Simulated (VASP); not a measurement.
# TiPt3 (Pm-3m) in VASP: further runs

Runs on TiPt3. Level: PBE. Tasks: single point, relaxation of cell and atoms.

Everything below comes from runs of VASP 6.6.1. Logs are shortened: lines on timing, memory, paths and dates and some standing lists are left out, and cuts for length are marked.

## 1. The cell of the first run

The structure is cubic, space group Pm-3m (No. 221). The conventional cell has a = 3.948 Å, b = 3.948 Å, c = 3.948 Å, α = 90.00°, β = 90.00°, γ = 90.00°. Within 3.7 Å of Ti (site symmetry m-3m) lie 12 Pt at 2.79 Å. Within 3.7 Å of Pt (site symmetry 4/mmm) lie 4 Ti at 2.79 Å and 8 Pt at 2.79 Å.

## 2. Single point, PBE

INCAR

```
SYSTEM = TiPt3
PREC = Accurate
ENCUT = 520
EDIFF = 1E-6
ISMEAR = 0
SIGMA = 0.1
LREAL = .False.
LASPH = .True.
NELM = 80
ALGO = Normal
ISIF = 2
LWAVE = .False.
LCHARG = .False.
GGA = PE
NBANDS = 29
```

KPOINTS

```
Automatic mesh
0
Gamma
  10 10 10
  0 0 0
```

POSCAR

```
TiPt3
1.0
    3.9481842906      0.0000000000      0.0000000000
    0.0000000000      3.9481842906      0.0000000000
    0.0000000000      0.0000000000      3.9481842906
Ti Pt
1 3
Direct
    0.0000000000      0.0000000000      0.0000000000
    0.0000000000      0.5000000000      0.5000000000
    0.5000000000      0.0000000000      0.5000000000
    0.5000000000      0.5000000000      0.0000000000
```

Potentials or basis: VASP PAW PBE potentials, release 64 (Ti_sv, Pt).

The run is started by

```
> cat potpaw_PBE.64/Ti_sv/POTCAR potpaw_PBE.64/Pt/POTCAR > POTCAR
> mpirun -np 1 vasp_std > vasp.out
```

OUTCAR:

```text
SYSTEM = TiPt3
   PREC = Accurate
   ENCUT = 520
   EDIFF = 1E-6
   ISMEAR = 0
   LREAL = .False.
   LASPH = .True.
   NELM = 80
   ISIF = 2
   GGA = PE

 ion  position               nearest neighbor table
   1  0.000  0.000  0.000-   2 2.79   3 2.79   4 2.79   2 2.79   3 2.79   2 2.79   4 2.79   2 2.79
                             3 2.79   4 2.79   3 2.79   4 2.79
   2  0.000  0.500  0.500-   1 2.79   3 2.79   4 2.79   1 2.79   4 2.79   1 2.79   3 2.79   1 2.79
                             3 2.79   4 2.79   4 2.79   3 2.79
   3  0.500  0.000  0.500-   1 2.79   2 2.79   4 2.79   1 2.79   4 2.79   2 2.79   4 2.79   4 2.79
                             1 2.79   2 2.79   1 2.79   2 2.79
   4  0.500  0.500  0.000-   1 2.79   2 2.79   3 2.79   2 2.79   3 2.79   1 2.79   3 2.79   3 2.79
                             1 2.79   2 2.79   2 2.79   1 2.79

  LATTYP: Found a simple cubic cell.
 ALAT       =     3.9481842906

  Lattice vectors:

 A1 = (   3.9481842906,   0.0000000000,   0.0000000000)
 A2 = (   0.0000000000,   3.9481842906,   0.0000000000)
 A3 = (   0.0000000000,   0.0000000000,   3.9481842906)

Analysis of symmetry for initial positions (statically):
=====================================================================
 Subroutine PRICEL returns:
 Original cell was already a primitive cell.

 Routine SETGRP: Setting up the symmetry group for a
 simple cubic supercell.

 Subroutine GETGRP returns: Found 48 space group operations
 (whereof 48 operations were pure point group operations)
 out of a pool of 48 trial point group operations.

The static configuration has the point symmetry O_h .

Analysis of symmetry for dynamics (positions and initial velocities):
=====================================================================
 Subroutine PRICEL returns:
 Original cell was already a primitive cell.

 Routine SETGRP: Setting up the symmetry group for a
 simple cubic supercell.

 Subroutine GETGRP returns: Found 48 space group operations
 (whereof 48 operations were pure point group operations)
 out of a pool of 48 trial point group operations.

The dynamic configuration has the point symmetry O_h .

 Subroutine INISYM returns: Found 48 space group operations
 (whereof 48 operations are pure point group operations),
 and found     1 'primitive' translations

----------------------------------------------------------------------------------------

                                     Primitive cell

  volume of cell :      61.5449

  direct lattice vectors                    reciprocal lattice vectors
     3.948184291  0.000000000  0.000000000     0.253280983  0.000000000  0.000000000
     0.000000000  3.948184291  0.000000000     0.000000000  0.253280983  0.000000000
     0.000000000  0.000000000  3.948184291     0.000000000  0.000000000  0.253280983

  length of vectors
     3.948184291  3.948184291  3.948184291     0.253280983  0.253280983  0.253280983

  position of ions in fractional coordinates (direct lattice)
     0.000000000  0.000000000  0.000000000
     0.000000000  0.500000000  0.500000000
     0.500000000  0.000000000  0.500000000
     0.500000000  0.500000000  0.000000000

  ion indices of the primitive-cell ions
   primitive index   ion index
                 1           1
                 2           2
                 3           3
                 4           4

----------------------------------------------------------------------------------------

 KPOINTS: Automatic mesh

Automatic generation of k-mesh.
 Grid dimensions read from file:
 generate k-points for:   10   10   10

 Generating k-lattice:

  Cartesian coordinates                     Fractional coordinates (reciprocal lattice)
     0.025328098  0.000000000  0.000000000     0.100000000  0.000000000  0.000000000
     0.000000000  0.025328098  0.000000000     0.000000000  0.100000000  0.000000000
     0.000000000  0.000000000  0.025328098     0.000000000  0.000000000  0.100000000

  Length of vectors
     0.025328098  0.025328098  0.025328098

  Shift w.r.t. Gamma in fractional coordinates (k-lattice)
     0.000000000  0.000000000  0.000000000

 Subroutine IBZKPT returns following result:
 ===========================================

 Found     56 irreducible k-points:

 Following reciprocal coordinates:
            Coordinates               Weight
  0.000000  0.000000  0.000000      1.000000
  0.100000  0.000000  0.000000      6.000000
  0.200000  0.000000  0.000000      6.000000
  0.300000  0.000000  0.000000      6.000000
  0.400000  0.000000  0.000000      6.000000
  0.500000  0.000000  0.000000      3.000000
[... 16 lines left out ...]
  0.200000  0.100000  0.100000     24.000000
  0.300000  0.100000  0.100000     24.000000
 [... further k-points ...]
   k-points           NKPTS =     56   k-points in BZ     NKDIM =     56   number of bands    NBANDS=     29
   number of dos      NEDOS =    301   number of ions     NIONS =      4
   total plane-waves  NPLWV =  27000
   dimension x,y,z NGX =    30 NGY =   30 NGZ =   30
   dimension x,y,z NGXF=    60 NGYF=   60 NGZF=   60
   ions per type =               1   3
   NGX,Y,Z   is equivalent  to a cutoff of  12.63, 12.63, 12.63 a.u.
   NGXF,Y,Z  is equivalent  to a cutoff of  25.26, 25.26, 25.26 a.u.
 SYSTEM =  TiPt3
   PREC   = accura    normal or accurate (medium, high low for compatibility)
   ISTART =      0    job   : 0-new  1-cont  2-samecut
   ICHARG =      2    charge: 1-file 2-atom 10-const
   ISPIN  =      1    spin polarized calculation?
   LNONCOLLINEAR =      F non collinear calculations
   LSORBIT =      F    spin-orbit coupling
   LASPH  =      T    aspherical Exc in radial PAW
   ENCUT  =  520.0 eV  38.22 Ry    6.18 a.u.   7.34  7.34  7.34*2*pi/ulx,y,z
   NELM   =     80;   NELMIN=  2; NELMDL= -5     # of ELM steps
   EDIFF  = 0.1E-05   stopping-criterion for ELM
   LREAL  =      F    real-space projection
   EDIFFG = 0.1E-04   stopping-criterion for IOM
   NSW    =      0    number of steps for IOM
   IBRION =     -1    ionic relax: 0-MD 1-quasi-New 2-CG
   NFREE  =      0    steps in history (QN), initial steepest desc. (CG)
   ISIF   =      2    stress and relaxation
   ISYM   =      2    0-nonsym 1-usesym 2-fastsym
   POTIM  = 0.5000    time-step for ionic-motion
   TEBEG  =    0.0;   TEEND  =   0.0 temperature during run
   PSTRESS=    0.0 pullay stress
   NELECT =      42.0000    total number of electrons
   NUPDOWN=      -1.0000    fix difference up-down
   EMIN   =  10.00;   EMAX   =-10.00  energy-range for DOS
   EFERMI =   0.00;   METHOD = LEGACY
   ISMEAR =     0;   SIGMA  =   0.10  broadening in eV -4-tet -1-fermi 0-gaus
   EFERMI_NEDOS =   21; number of points for ismear=-14 and -15
   IALGO  =     38    algorithm
   IMIX   =      4    mixing-type and parameters
     AMIX     =   0.40;   BMIX     =  1.00
     AMIX_MAG =   1.60;   BMIX_MAG =  1.00
  volume/ion in A,a.u.               =      15.39       103.83
  Fermi-wavevector in a.u.,A,eV,Ry     =   1.441320  2.723700 28.264801  2.077404
  Thomas-Fermi vector in A             =   2.559966
   LORBIT       =      0    0 simple, 1 ext, 2 COOP (PROOUT), +10 PAW based schemes
   GGA     = PE    functional components
   LHFCALC =     F    Hartree Fock is set to
   AEXX    =    0.0000 exact exchange contribution
   IVDW    =     0    specifies the selected vdW correction
   LEPSILON=     F    determine dielectric tensor
   LRPA    =     F    only Hartree local field effects (RPA)
 non-spin polarized calculation
 Gauss-broadening in eV      SIGMA  =   0.10
  energy-cutoff  :      520.00
  volume of cell :       61.54
 maximum number of plane-waves:      1683
 NGX is ok and might be reduce to    30

 number of electron      42.0000003 magnetization

 Free energy of the ion-electron system (eV)
  ---------------------------------------------------
  ext. energy  EPLUGINS =         0.00000000
  ---------------------------------------------------
  free energy    TOTEN  =       -29.55980586 eV

  energy without entropy =      -29.55386671  energy(sigma->0) =      -29.55683629

 E-fermi :  11.1773     XC(G=0): -13.0563

 val. band max:       11.1648676891   @ k =   0.5000   0.1000   0.0000
 cond. band min:      11.1846246832   @ k =   0.0000   0.0000   0.0000
 fundamental gap:      0.0197569941
 Fermi energy:        11.1773082128

 k-point     1 :       0.0000    0.0000    0.0000
  band No.  band energies     occupation
      1     -47.0682      2.00000
      2     -23.2744      2.00000
      3     -23.2744      2.00000
      4     -23.2744      2.00000
      5       1.3310      2.00000
      6       4.1545      2.00000
[... 21 lines left out ...]
     28      13.0705      0.00000
     29      19.1703      0.00000

 k-point     2 :       0.1000    0.0000    0.0000
  band No.  band energies     occupation
      1     -47.0681      2.00000
      2     -23.2767      2.00000
      3     -23.2748      2.00000
      4     -23.2748      2.00000
      5       1.4592      2.00000
      6       4.2344      2.00000
[... 21 lines left out ...]
     28      13.8956      0.00000
     29      18.9644      0.00000

 k-point     3 :       0.2000    0.0000    0.0000
  band No.  band energies     occupation
      1     -47.0678      2.00000
      2     -23.2824      2.00000
      3     -23.2756      2.00000
      4     -23.2756      2.00000
      5       1.8333      2.00000
      6       4.4543      2.00000
[... 21 lines left out ...]
     28      15.1306      0.00000
     29      18.5058      0.00000

 k-point     4 :       0.3000    0.0000    0.0000
  band No.  band energies     occupation
      1     -47.0674      2.00000
      2     -23.2895      2.00000
      3     -23.2767      2.00000
      4     -23.2767      2.00000
      5       2.4150      2.00000
      6       4.6888      2.00000
[... 597 lines left out ...]
     28      14.2311      0.00000
     29      19.5070      0.00000

 k-point    23 :       0.2000    0.1000    0.1000
  band No.  band energies     occupation
      1     -47.0676      2.00000
      2     -23.2831      2.00000
      3     -23.2778      2.00000
      4     -23.2770      2.00000
      5       2.0674      2.00000
      6       4.6046      2.00000
[... 21 lines left out ...]
     28      15.0292      0.00000
     29      18.8357      0.00000

 k-point    24 :       0.3000    0.1000    0.1000
  band No.  band energies     occupation
      1     -47.0672      2.00000
      2     -23.2893      2.00000
      3     -23.2789      2.00000
      4     -23.2777      2.00000
      5       2.6269      2.00000
      6       4.8520      2.00000
[... 21 lines left out ...]
     28      16.0946      0.00000
     29      18.2858      0.00000

 [... further k-points ...]

------------------------ aborting loop because EDIFF is reached ----------------------------------------

  FORCE on cell =-STRESS in cart. coord.  units (eV):
  Direction    XX          YY          ZZ          XY          YZ          ZX
  --------------------------------------------------------------------------------------
  -------------------------------------------------------------------------------------
  Total       -0.1680690     -0.1680690     -0.1680690     -0.0000000      0.0000000     -0.0000000
  in kB       -4.3752805     -4.3752805     -4.3752805     -0.0000000      0.0000000     -0.0000000
  external PRESSURE =      -4.3752805 kB  Pullay stress =       0.0000000 kB

 VOLUME and BASIS-vectors are now :
 -----------------------------------------------------------------------------
  energy-cutoff  :      520.00
  volume of cell :       61.54
      direct lattice vectors                 reciprocal lattice vectors
     3.948184291  0.000000000  0.000000000     0.253280983  0.000000000  0.000000000
     0.000000000  3.948184291  0.000000000     0.000000000  0.253280983  0.000000000
     0.000000000  0.000000000  3.948184291     0.000000000  0.000000000  0.253280983

 POSITION                                       TOTAL-FORCE (eV/Angst)
 -----------------------------------------------------------------------------------
      0.00000      0.00000      0.00000         0.000000      0.000000      0.000000
      0.00000      1.97409      1.97409         0.000000      0.000000      0.000000
      1.97409      0.00000      1.97409         0.000000      0.000000      0.000000
      1.97409      1.97409      0.00000         0.000000      0.000000      0.000000
 -----------------------------------------------------------------------------------
    total drift:                                0.000000      0.000000     -0.000000

  FREE ENERGIE OF THE ION-ELECTRON SYSTEM (eV)
  ---------------------------------------------------
  free  energy   TOTEN  =       -29.5598058644 eV

  energy  without entropy=      -29.5538667110  energy(sigma->0) =      -29.55683629
```

Run time: 1.8 min. Hardware: 1 thread of Intel Xeon Platinum 8259CL at 2.50GHz (Skylake/Cascade Lake), shared host; peak memory 0.23 GiB.

What came out:

- Free energy: -29.5598 eV
- Pressure: -0.4 GPa
- Band gap on the k mesh: zero (bands 21 and 22 overlap by 1.76 eV)

Levels at points of the mesh, in eV from the Fermi level:
```
           k point  band 19  band 20  band 21  band 22  band 23  band 24
(0.00, 0.00, 0.00)     0.01     0.01     1.30     1.30     1.60     1.60
(0.50, 0.00, 0.00)    -2.48    -1.33    -0.19    -0.19     0.01     0.45
(0.50, 0.50, 0.00)    -2.31    -2.20    -2.15     0.20     0.20     0.36
(0.50, 0.50, 0.50)    -0.61    -0.61    -0.46    -0.46    -0.46     1.12
```

Caveat: spin-orbit coupling is left out, which moves the levels of the heavy elements.

## 3. Relaxation of cell and atoms, PBE

INCAR

```
ALGO = Normal
EDIFF = 1E-6
EDIFFG = -0.02
ENCUT = 600
GGA = PE
IBRION = 2
ISIF = 3
ISMEAR = 0
LASPH = T
LCHARG = F
LREAL = F
LWAVE = F
NELM = 80
NSW = 90
PREC = Accurate
SIGMA = 0.1
```

KPOINTS

```
k-points
0
Gamma
  10 10 10
```

POSCAR is that of step 2.

Potentials or basis: VASP PAW PBE potentials, release 64 (Ti_sv, Pt).

The run is started by

```
> cat potpaw_PBE.64/Ti_sv/POTCAR potpaw_PBE.64/Pt/POTCAR > POTCAR
> mpirun -np 1 vasp_std > vasp.out
```

Wall time 3.6 min (1 thread of Intel Xeon Platinum 8259CL at 2.50GHz (Skylake/Cascade Lake), shared host); peak memory 0.25 GiB.

It converged, with:

```yaml
Free_energy: -29.5600 eV
Relaxed_volume: 15.37 Å³/atom
Relaxed_cell: a = 3.946 Å, b = 3.946 Å, c = 3.946 Å, α = 90.00°, β = 90.00°, γ = 90.00°
Space_group_after_relaxing_to_0.1_Å: Pm-3m (No. 221)
Energy_gained_by_relaxing: 0.0 meV/atom
Ionic_steps: 3
Pressure_after_relaxing: 0.1 GPa
Band_gap_on_the_k_mesh: zero (bands 21 and 22 overlap by 1.77 eV)
```

Final structure:
```xyz
4
Lattice="3.9464 0.0000 0.0000 0.0000 3.9464 0.0000 0.0000 0.0000 3.9464" Properties=species:S:1:pos:R:3 pbc="T T T"
Ti    0.0000    0.0000    0.0000
Pt    0.0000    1.9732    1.9732
Pt    1.9732    0.0000    1.9732
Pt    1.9732    1.9732    0.0000
```

Levels at points of the mesh, in eV from the Fermi level:
| k point | band 19 | band 20 | band 21 | band 22 | band 23 | band 24 |
| --- | --- | --- | --- | --- | --- | --- |
| (0.00, 0.00, 0.00) | 0.01 | 0.01 | 1.31 | 1.31 | 1.60 | 1.60 |
| (0.50, 0.00, 0.00) | -2.49 | -1.33 | -0.19 | -0.19 | 0.01 | 0.45 |
| (0.50, 0.50, 0.00) | -2.31 | -2.21 | -2.15 | 0.20 | 0.20 | 0.36 |
| (0.50, 0.50, 0.50) | -0.62 | -0.62 | -0.46 | -0.46 | -0.46 | 1.12 |

Caveat: spin-orbit coupling is left out, which moves the levels of the heavy elements.

The gap in the log of VASP goes by the Fermi energy; the results here count the filled bands.